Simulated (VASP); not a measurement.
Input of a VASP 6.6.1 run:

File INCAR:

```
SYSTEM = AlN
PREC     = Accurate       ! precision mode
ENCUT    = 600            ! plane-wave cutoff, eV
EDIFF    = 1E-6           ! SCF threshold, eV
ISMEAR   = -1             ! smearing method
SIGMA    = 0.05           ! smearing width, eV
LREAL    = .FALSE.        ! projectors in reciprocal space
LASPH    = .TRUE.         ! aspherical terms in the spheres
NELM     = 120            ! most SCF steps
ALGO     = Normal         ! electronic algorithm
ISIF     = 2              ! what is computed and relaxed
LWAVE    = .FALSE.        ! write WAVECAR
LCHARG   = .TRUE.         ! write CHGCAR
GGA      = PS             ! functional
LELF     = .TRUE.         ! ELF
LVHAR    = .TRUE.       
NBANDS   = 16             ! bands
GGA_COMPAT= .FALSE.
```

Contents of KPOINTS:

```
regular mesh
0
G
  12 12 6
  0 0 0
```

POSCAR

```
AlN
1.0
    3.2624342600      0.0000000000      0.0000000000
   -1.6312171300      2.8253503600      0.0000000000
    0.0000000000      0.0000000000      4.1875630000
Al N
2 2
Direct
    0.3333333333      0.6666666667      0.7500000000
    0.6666666667      0.3333333333      0.2500000000
    0.3333333333      0.6666666667      0.2500000000
    0.6666666667      0.3333333333      0.7500000000
```

Potentials or basis: VASP PAW PBE potentials, release 64 (Al, N).

Launch:

```sh
$ cat potpaw_PBE.64/Al/POTCAR potpaw_PBE.64/N/POTCAR > POTCAR
$ mpirun -np 1 vasp_std > vasp.out
```

(1) Predict the band gap on the k mesh.

(2) What does it give for the pressure?

Results:

(1) 3.38 eV.

(2) 3.4 GPa.

Caveat: the stress differs along the axes, from -0 to 5 GPa; the PAW data sets were made with another functional, which shifts forces and pressure a little.

The PBEsol single point behind this (4 atoms in its input) needed 37 s (wall time) on one MPI rank of Intel Xeon Platinum 8375C (Ice Lake). The host was shared, so the time is rough.
